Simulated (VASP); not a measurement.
# Si2SnGe (P-4m2) in VASP: a series of runs

The runs below take Si2SnGe through relaxation of cell and atoms, with PBE.

All numbers are computed with VASP 6.6.1; they aren't measurements. Logs are shortened: lines on timing, memory, paths and dates and some standing lists are left out, and cuts for length are marked.

## (1) The cell of the first run

It takes space group P-4m2 (No. 115, tetragonal). The conventional cell has a = 4.121 Å, b = 4.121 Å, c = 5.859 Å, α = 90.00°, β = 90.00°, γ = 90.00°. Within 3.3 Å of Si (site symmetry 2mm) lie 2 Ge at 2.47 Å and 2 Sn at 2.59 Å. Within 3.4 Å of Sn (site symmetry -4m2) lie 4 Si at 2.59 Å. Ge (site symmetry -4m2) has 4 Si at 2.47 Å within 3.3 Å.

## (2) Relaxation of cell and atoms, PBE

Contents of INCAR:

```
  ALGO = Normal
  EDIFF = 1E-6
  EDIFFG = -0.001
  ENCUT = 600
  GGA = PE
  IBRION = 2
  ISIF = 3
  ISMEAR = 0
  LASPH = True
  LCHARG = False
  LREAL = False
  LWAVE = False
  NELM = 60
  NSW = 80
  PREC = Accurate
  SIGMA = 0.01
```

Contents of KPOINTS:

```
k-points
0
Gamma
  10 10 6
```

Contents of POSCAR:

```
Si2SnGe
1.0
    4.1210345592      0.0000000000      0.0000000000
    0.0000000000      4.1210345592      0.0000000000
    0.0000000000      0.0000000000      5.8590948846
Si Sn Ge
2 1 1
Direct
    0.5000000000      0.0000000000      0.7683464591
    0.0000000000      0.5000000000      0.2316535409
    0.0000000000      0.0000000000      0.5000000000
    0.5000000000      0.5000000000      0.0000000000
```

Potentials or basis: VASP PAW PBE potentials, release 64 (Si, Sn_d, Ge_d).

Command:

```
> cat potpaw_PBE.64/Si/POTCAR potpaw_PBE.64/Sn_d/POTCAR potpaw_PBE.64/Ge_d/POTCAR > POTCAR
> mpirun -np 1 vasp_std > vasp.out
```

OUTCAR:

```text
EDIFF = 1E-6
   EDIFFG = -0.001
   ENCUT = 600
   GGA = PE
   IBRION = 2
   ISIF = 3
   ISMEAR = 0
   LASPH = True
   LREAL = False
   NELM = 60
   NSW = 80
   PREC = Accurate

 ion  position               nearest neighbor table
   1  0.500  0.000  0.768-   4 2.47   4 2.47   3 2.59   3 2.59
   2  0.000  0.500  0.232-   4 2.47   4 2.47   3 2.59   3 2.59
   3  0.000  0.000  0.500-   1 2.59   2 2.59   2 2.59   1 2.59
   4  0.500  0.500  0.000-   1 2.47   2 2.47   1 2.47   2 2.47

  LATTYP: Found a simple tetragonal cell.
 ALAT       =     4.1210345592
 C/A-ratio  =     1.4217533972

  Lattice vectors:

 A1 = (   4.1210345592,   0.0000000000,   0.0000000000)
 A2 = (   0.0000000000,   4.1210345592,   0.0000000000)
 A3 = (   0.0000000000,   0.0000000000,   5.8590948846)

Analysis of symmetry for initial positions (statically):
=====================================================================
 Subroutine PRICEL returns:
 Original cell was already a primitive cell.

 Routine SETGRP: Setting up the symmetry group for a
 simple tetragonal supercell.

 Subroutine GETGRP returns: Found  8 space group operations
 (whereof  8 operations were pure point group operations)
 out of a pool of 16 trial point group operations.

The static configuration has the point symmetry D_2d.

Analysis of symmetry for dynamics (positions and initial velocities):
=====================================================================
 Subroutine PRICEL returns:
 Original cell was already a primitive cell.

 Routine SETGRP: Setting up the symmetry group for a
 simple tetragonal supercell.

 Subroutine GETGRP returns: Found  8 space group operations
 (whereof  8 operations were pure point group operations)
 out of a pool of 16 trial point group operations.

The dynamic configuration has the point symmetry D_2d.

 Subroutine INISYM returns: Found  8 space group operations
 (whereof  8 operations are pure point group operations),
 and found     1 'primitive' translations

----------------------------------------------------------------------------------------

                                     Primitive cell

  volume of cell :      99.5046

  direct lattice vectors                    reciprocal lattice vectors
     4.121034559  0.000000000  0.000000000     0.242657514  0.000000000  0.000000000
     0.000000000  4.121034559  0.000000000     0.000000000  0.242657514  0.000000000
     0.000000000  0.000000000  5.859094885     0.000000000  0.000000000  0.170674826

  length of vectors
     4.121034559  4.121034559  5.859094885     0.242657514  0.242657514  0.170674826

  position of ions in fractional coordinates (direct lattice)
     0.500000000  0.000000000  0.768346459
     0.000000000  0.500000000  0.231653541
     0.000000000  0.000000000  0.500000000
     0.500000000  0.500000000  0.000000000

  ion indices of the primitive-cell ions
   primitive index   ion index
                 1           1
                 2           2
                 3           3
                 4           4

----------------------------------------------------------------------------------------

 KPOINTS: k-points

Automatic generation of k-mesh.
 Grid dimensions read from file:
 generate k-points for:   10   10    6

 Generating k-lattice:

  Cartesian coordinates                     Fractional coordinates (reciprocal lattice)
     0.024265751  0.000000000  0.000000000     0.100000000  0.000000000  0.000000000
     0.000000000  0.024265751  0.000000000     0.000000000  0.100000000  0.000000000
     0.000000000  0.000000000  0.028445804     0.000000000  0.000000000  0.166666667

  Length of vectors
     0.024265751  0.024265751  0.028445804

  Shift w.r.t. Gamma in fractional coordinates (k-lattice)
     0.000000000  0.000000000  0.000000000

 Subroutine IBZKPT returns following result:
 ===========================================

 Found     84 irreducible k-points:

 Following reciprocal coordinates:
            Coordinates               Weight
  0.000000  0.000000  0.000000      1.000000
  0.100000  0.000000  0.000000      4.000000
  0.200000  0.000000  0.000000      4.000000
  0.300000  0.000000  0.000000      4.000000
  0.400000  0.000000  0.000000      4.000000
  0.500000  0.000000  0.000000      2.000000
[... 16 lines left out ...]
  0.100000  0.000000  0.166667      8.000000
  0.200000  0.000000  0.166667      8.000000
 [... further k-points ...]
   k-points           NKPTS =     84   k-points in BZ     NKDIM =     84   number of bands    NBANDS=     22
   number of dos      NEDOS =    301   number of ions     NIONS =      4
   total plane-waves  NPLWV =  62208
   dimension x,y,z NGX =    36 NGY =   36 NGZ =   48
   dimension x,y,z NGXF=    72 NGYF=   72 NGZF=   96
   ions per type =               2   1   1
   NGX,Y,Z   is equivalent  to a cutoff of  14.52, 14.52, 13.62 a.u.
   NGXF,Y,Z  is equivalent  to a cutoff of  29.05, 29.05, 27.24 a.u.
 SYSTEM =  unknown system
   PREC   = accura    normal or accurate (medium, high low for compatibility)
   ISTART =      0    job   : 0-new  1-cont  2-samecut
   ICHARG =      2    charge: 1-file 2-atom 10-const
   ISPIN  =      1    spin polarized calculation?
   LNONCOLLINEAR =      F non collinear calculations
   LSORBIT =      F    spin-orbit coupling
   LASPH  =      T    aspherical Exc in radial PAW
   ENCUT  =  600.0 eV  44.10 Ry    6.64 a.u.   8.23  8.23 11.70*2*pi/ulx,y,z
   NELM   =     60;   NELMIN=  2; NELMDL= -5     # of ELM steps
   EDIFF  = 0.1E-05   stopping-criterion for ELM
   LREAL  =      F    real-space projection
   EDIFFG = -.1E-02   stopping-criterion for IOM
   NSW    =     80    number of steps for IOM
   IBRION =      2    ionic relax: 0-MD 1-quasi-New 2-CG
   NFREE  =      1    steps in history (QN), initial steepest desc. (CG)
   ISIF   =      3    stress and relaxation
   ISYM   =      2    0-nonsym 1-usesym 2-fastsym
   POTIM  = 0.5000    time-step for ionic-motion
   TEBEG  =    0.0;   TEEND  =   0.0 temperature during run
   PSTRESS=    0.0 pullay stress
   NELECT =      36.0000    total number of electrons
   NUPDOWN=      -1.0000    fix difference up-down
   EMIN   =  10.00;   EMAX   =-10.00  energy-range for DOS
   EFERMI =   0.00;   METHOD = LEGACY
   ISMEAR =     0;   SIGMA  =   0.01  broadening in eV -4-tet -1-fermi 0-gaus
   EFERMI_NEDOS =   21; number of points for ismear=-14 and -15
   IALGO  =     38    algorithm
   IMIX   =      4    mixing-type and parameters
     AMIX     =   0.40;   BMIX     =  1.00
     AMIX_MAG =   1.60;   BMIX_MAG =  1.00
  volume/ion in A,a.u.               =      24.88       167.87
  Fermi-wavevector in a.u.,A,eV,Ry     =   1.166527  2.204416 18.514595  1.360784
  Thomas-Fermi vector in A             =   2.303039
   LORBIT       =      0    0 simple, 1 ext, 2 COOP (PROOUT), +10 PAW based schemes
   GGA     = PE    functional components
   LHFCALC =     F    Hartree Fock is set to
   AEXX    =    0.0000 exact exchange contribution
   IVDW    =     0    specifies the selected vdW correction
   LEPSILON=     F    determine dielectric tensor
   LRPA    =     F    only Hartree local field effects (RPA)
 conjugate gradient relaxation of ions
 non-spin polarized calculation
 Gauss-broadening in eV      SIGMA  =   0.01
  energy-cutoff  :      600.00
  volume of cell :       99.50
 maximum number of plane-waves:      3356
 NGX is ok and might be reduce to    36
   NGX = 17   NGY = 17   NGZ = 23

--------------------------------------- Ionic step        1  -------------------------------------------

 number of electron      36.0000010 magnetization

 Free energy of the ion-electron system (eV)
  ---------------------------------------------------
  ext. energy  EPLUGINS =         0.00000000
  ---------------------------------------------------
  free energy    TOTEN  =       -18.72316249 eV

  energy without entropy =      -18.72316249  energy(sigma->0) =      -18.72316249

------------------------ aborting loop because EDIFF is reached ----------------------------------------

  FORCE on cell =-STRESS in cart. coord.  units (eV):
  Direction    XX          YY          ZZ          XY          YZ          ZX
  --------------------------------------------------------------------------------------
  -------------------------------------------------------------------------------------
  Total       -0.0593194     -0.0593194     -0.0594380      0.0000000      0.0000000      0.0000000
  in kB       -0.9551337     -0.9551337     -0.9570443      0.0000000      0.0000000      0.0000000
  external PRESSURE =      -0.9557706 kB  Pullay stress =       0.0000000 kB
[... 95 lines left out ...]
  FREE ENERGIE OF THE ION-ELECTRON SYSTEM (eV)
  ---------------------------------------------------
  free  energy   TOTEN  =       -18.7231810439 eV

  energy  without entropy=      -18.7231810439  energy(sigma->0) =      -18.72318104

[... ionic steps 4 to 16 ...]

--------------------------------------- Ionic step       17  -------------------------------------------

 number of electron      36.0000010 magnetization

------------------------ aborting loop because EDIFF is reached ----------------------------------------

  FORCE on cell =-STRESS in cart. coord.  units (eV):
  Direction    XX          YY          ZZ          XY          YZ          ZX
  --------------------------------------------------------------------------------------
  -------------------------------------------------------------------------------------
  Total       -0.0211156     -0.0211156     -0.0212164      0.0000000      0.0000000     -0.0000000
  in kB       -0.3403039     -0.3403039     -0.3419282      0.0000000      0.0000000     -0.0000000
  external PRESSURE =      -0.3408453 kB  Pullay stress =       0.0000000 kB
[... 61 lines left out ...]
  energy  without entropy=      -18.7231819510  energy(sigma->0) =      -18.72318195

--------------------------------------- Ionic step       19  -------------------------------------------

 number of electron      36.0000010 magnetization

 Free energy of the ion-electron system (eV)
  ---------------------------------------------------
  ext. energy  EPLUGINS =         0.00000000
  ---------------------------------------------------
  free energy    TOTEN  =       -18.72318181 eV

  energy without entropy =      -18.72318181  energy(sigma->0) =      -18.72318181

 E-fermi :   5.4604     XC(G=0):  -9.2685

 val. band max:        5.4194898060   @ k =   0.0000   0.0000   0.0000
 cond. band min:       5.5206926479   @ k =   0.5000   0.0000   0.5000
 fundamental gap:      0.1012028419
 Fermi energy:         5.4603783066

 k-point     1 :       0.0000    0.0000    0.0000
  band No.  band energies     occupation
      1     -19.2010      2.00000
      2     -19.1992      2.00000
      3     -19.1992      2.00000
      4     -19.1864      2.00000
      5     -19.1739      2.00000
      6     -15.8900      2.00000
[... 574 lines left out ...]
      6     -15.8832      2.00000
[... 14 lines left out ...]
     21       8.1728      0.00000
     22       8.3811      0.00000

 [... further k-points ...]

------------------------ aborting loop because EDIFF is reached ----------------------------------------

  FORCE on cell =-STRESS in cart. coord.  units (eV):
  Direction    XX          YY          ZZ          XY          YZ          ZX
  --------------------------------------------------------------------------------------
  -------------------------------------------------------------------------------------
  Total        0.0018144      0.0018144      0.0015263      0.0000000      0.0000000      0.0000000
  in kB        0.0292436      0.0292436      0.0246002      0.0000000      0.0000000      0.0000000
  external PRESSURE =       0.0276958 kB  Pullay stress =       0.0000000 kB
[... 19 lines left out ...]
  FREE ENERGIE OF THE ION-ELECTRON SYSTEM (eV)
  ---------------------------------------------------
  free  energy   TOTEN  =       -18.7231818132 eV

  energy  without entropy=      -18.7231818132  energy(sigma->0) =      -18.72318181

 reached required accuracy - stopping structural energy minimisation
```

It took 19 min on 1 thread of Intel Xeon Platinum 8375C at 2.90GHz (Ice Lake), shared host; peak memory 0.42 GiB.

Results:

| Property | Result |
| --- | --- |
| Free energy | -18.7232 eV |
| Relaxed volume | 24.85 Å³/atom |
| Relaxed cell | a = 4.120 Å, b = 4.120 Å, c = 5.857 Å, α = 90.00°, β = 90.00°, γ = 90.00° |
| Space group after relaxing (to 0.1 Å) | P-4m2 (No. 115) |
| Energy gained by relaxing | 0.0 meV/atom |
| Ionic steps | 19 |
| Pressure after relaxing | 0.0 GPa |
| Band gap on the k mesh | 0.10 eV (least direct gap 0.17 eV) |

Final structure:
```cif
data_structure
_symmetry_space_group_name_H-M 'P 1'
_symmetry_Int_Tables_number 1
_cell_length_a 4.1197
_cell_length_b 4.1197
_cell_length_c 5.8572
_cell_angle_alpha 90.000
_cell_angle_beta 90.000
_cell_angle_gamma 90.000
_cell_volume 99.41
loop_
_atom_site_label
_atom_site_type_symbol
_atom_site_fract_x
_atom_site_fract_y
_atom_site_fract_z
_atom_site_occupancy
Si1 Si 0.50000 0.00000 0.76831 1
Si2 Si 0.00000 0.50000 0.23169 1
Sn1 Sn 0.00000 0.00000 0.50000 1
Ge1 Ge 0.50000 0.50000 0.00000 1
```

Caveat: semilocal functionals underestimate gaps, and a narrow one can read as zero; spin-orbit coupling is left out, which moves the levels of the heavy elements. A k mesh can miss the band edges.

(Part 1 of 2 ends here.)
